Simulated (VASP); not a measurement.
Si, 4 atoms in the cell. Symmetry: P-4m2, No. 115, tetragonal system. Conventional cell: a = 3.820 Å, b = 3.820 Å, c = 5.023 Å, α = 90.00°, β = 90.00°, γ = 90.00°. Si (site symmetry 2mm) has 4 Si at 2.27 to 2.30 Å within 3.0 Å. Within 3.0 Å of Si (site symmetry -4m2) lie 4 Si at 2.30 Å. Si (site symmetry -4m2) has 4 Si at 2.27 Å within 3.0 Å.  This cell differs from its parent crystal: atoms displaced along a vibrational mode, the cell strained.

| Item | Value |
| --- | --- |
| Program | VASP 6.6.1 |
| Task | single point |
| Functional | LDA |
| Potentials or basis | VASP PAW LDA potentials, release 64 (Si) |
| Cutoff | 520 eV |
| k mesh | 10 × 10 × 6 |
| Occupations | gaussian, width 0.05 eV |
| Spin | no spin polarisation |
| Dipole correction | no |
| Further INCAR settings | ALGO = Normal; EDIFF = 1e-07; NBANDS = 16 |

Potentials or basis: VASP PAW LDA potentials, release 64 (Si).

Command:

```bash
$ cat potpaw_LDA.64/Si/POTCAR > POTCAR
$ mpirun -np 1 vasp_std > vasp.out
```

Hardware: 1 thread of AMD EPYC 9R45 96-Core Processor (Zen 5) (shared host).

Q: How long does it take, and how much memory?

A: It took 36 s on 1 thread of AMD EPYC 9R45 96-Core Processor (Zen 5), on a shared host, peak memory 0.16 GiB. Counts: scf iterations 12, k points 84.
